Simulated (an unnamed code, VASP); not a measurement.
**Ti in VASP and in the unnamed code**

The input POSCAR:

```
Ti
1.0
    0.0000000000      2.0300000000      1.8777500000
    2.0300000000      0.0000000000      1.8777500000
    2.0300000000      2.0300000000      0.0000000000
Ti
1
Direct
    0.0000000000      0.0000000000      0.0000000000
```

Contents of INCAR.step1:

```
SYSTEM = Ti
  PREC = Accurate
  ENCUT = 520
  ISMEAR = 0
  SIGMA = 0.15
  LREAL = .FALSE.
  LASPH = .TRUE.
  NELM = 60
  NBANDS = 12
  GGA = PE
  ALGO = Normal
  EDIFF = 1E-4
  LWAVE = .TRUE.
  LCHARG = .FALSE.
```

Contents of INCAR.step2:

```
SYSTEM = Ti
  PREC = Accurate
  ENCUT = 520
  EDIFF = 1E-7
  ISMEAR = 0
  SIGMA = 0.15
  LREAL = .FALSE.
  LASPH = .TRUE.
  NELM = 60
  ALGO = Normal
  ISIF = 2
  LWAVE = .FALSE.
  LCHARG = .FALSE.
  METAGGA = R2SCAN
  LMIXTAU = .TRUE.
  NBANDS = 12
  ISTART = 1
```

File KPOINTS:

```
Automatic mesh
0
G
  20 20 20
  0 0 0
```

Input for the unnamed code:

```yaml
crystal:
  lattice:
    - [0.0, 2.03, 1.87775]
    - [2.03, 0.0, 1.87775]
    - [2.03, 2.03, 0.0]
  atoms:
    - { symbol: Ti, position: [0.0, 0.0, 0.0] }
basis:
  ecutwfc: 500
kpoints:
  mp_grid: { grid: [20, 20, 20] }
hamiltonian:
  xc: r2scan
scf:
  occupations: { method: gaussian, width: 0.15 }
output:
  forces: true
  stress: true
  eigenvalues: true
```

Change from the starting cell: strain -0.0750 x Voigt [0, 0, 1, 0, 0, 0], atoms carried along.

Alike in both runs: task single point; functional r2SCAN; k mesh 20 × 20 × 20; occupations gaussian, width 0.15 eV; no spin polarisation.

|  | VASP | unnamed code |
| --- | --- | --- |
| version | VASP 6.6.1 | unnamed code |
| potentials or method | VASP PAW PBE potentials, release 64 (Ti_sv) | scalar-relativistic, plane waves, PAW |
| plane-wave cutoff (eV) | 520 | 500 |
| valence electrons in the cell | 12 | 12 |

VASP gave:

- gap on the k mesh at the Fermi level (eV): none
- pressure (GPa): 15.9
- traceless stress, the component that is largest in VASP (GPa): 1.61

**Question.** Estimate the unnamed code's values.

**Answer.** gap on the k mesh at the Fermi level (eV): none; pressure (GPa): 15.3; traceless stress, the component that is largest in VASP (GPa): 1.58.

VASP's potentials were made for PBE, not for r2SCAN. A gap of «none» marks a metal or a gap that the smearing closes.

Run times:

- unnamed code: 25 s of wall time on 1 thread of an Intel Xeon at 2.5 GHz (Skylake/Cascade Lake), started by `dft run input.yaml --threads 1 --pin off --max-ram 2560MiB --backend cpu --events-out ev --progress --plain --runs-dir out`.

Each time is that of a single run on a host shared with other jobs, which can slow it. A time includes anything else that the run computed. The unnamed code was a development build.
